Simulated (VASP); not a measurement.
Crystal: Sn2H3Br.

```
Sn H Br
1.0
     4.00000    0.00000    0.00000
     0.00000    4.00000    0.00000
     0.00000    0.00000    6.80000
Sn H Br
2 3 1
Direct
  0.50000 0.50000 0.80000
  0.00000 0.00000 0.20000
  0.50000 0.00000 0.00000
  0.00000 0.50000 0.00000
  0.50000 0.50000 0.38000
  0.00000 0.00000 0.65000
```

- Program: VASP 6.6.1
- Task: relaxation of cell and atoms
- Functional: PBE
- Potentials or basis: VASP PAW PBE potentials, release 64 (Sn_d, H, Br)
- Cutoff: 500 eV
- k mesh: 3 × 3 × 2
- Occupations: gaussian, width 0.15 eV
- Spin: no spin polarisation

At the start: pressure -1.3 GPa; volume 18.13 Å³/atom.

**Question.** Where does the relaxation end?

**Answer.** Over 28 steps the energy falls by 108.0 meV/atom and the volume is 17.20 Å³/atom (-5.2 %); space group P4mm (No. 99, to 0.1 Å) before and after.

Step by step:
```tsv
step	energy change (eV)	largest force (eV/Å)	pressure (GPa)	volume (Å³)
1	0.0000	0.4023	-1.31	108.80
2	-0.0273	0.2899	-0.46	106.49
3	-0.0383	0.2311	0.61	104.02
4	-0.0499	0.2450	0.46	104.47
5	-0.0691	0.2858	0.04	105.82
6	-0.0702	0.3586	-0.08	106.25
7	-0.0823	0.3931	-0.15	106.53
8	-0.1248	0.4891	-0.35	107.36
9	-0.2240	0.6372	-0.57	108.95
10	-0.3515	0.7103	-0.90	111.82
11	-0.3707	0.6773	-0.83	111.76
12	-0.4108	0.5954	-0.66	111.54
13	-0.4072	0.5228	-0.56	110.88
14	-0.4227	0.5245	-0.56	111.27
15	-0.4467	0.4853	-0.46	110.76
16	-0.5058	0.3696	-0.14	109.26
17	-0.5666	0.2570	0.60	106.29
18	-0.5699	0.3642	0.87	105.42
19	-0.5946	0.2581	-0.10	107.08
20	-0.5999	0.1920	-0.71	108.26
21	-0.6128	0.1831	-0.35	106.80
22	-0.6168	0.1662	0.01	105.71
23	-0.6252	0.1564	0.01	105.14
24	-0.6373	0.1350	0.12	103.46
25	-0.6442	0.1093	0.04	103.30
26	-0.6468	0.0997	0.02	103.12
27	-0.6468	0.0999	0.02	103.14
28	-0.6483	0.0453	0.04	103.19
```

Final structure:
```xyz
6
Lattice="3.6097 0.0000 0.0000 0.0000 3.6097 0.0000 0.0000 0.0000 7.9191" Properties=species:S:1:pos:R:3 pbc="T T T"
Sn    1.8049    1.8049    6.8273
Sn    0.0000    3.6097    1.8647
H     1.8049    0.0000    0.1271
H     0.0000    1.8049    0.1271
H     1.8049    1.8049    2.2354
Br    0.0000    0.0000    4.8943
```

Caveat: the k points lie up to 0.58 Å⁻¹ apart in the final cell, too coarse for converged energies and pressures of a metal; a cell axis changed by over 15 % at a fixed basis, so the end point is rough; the relaxation stopped at a loose force limit of 0.08 eV/Å, so its end isn't a converged minimum.

The PBE cell relaxation behind this (6 atoms in its input) took 6 min (wall time) on one MPI rank of Intel Xeon (Emerald Rapids). Launch command: `mpirun -np 1 vasp_std > vasp.out`. The host was shared, so the time is rough.
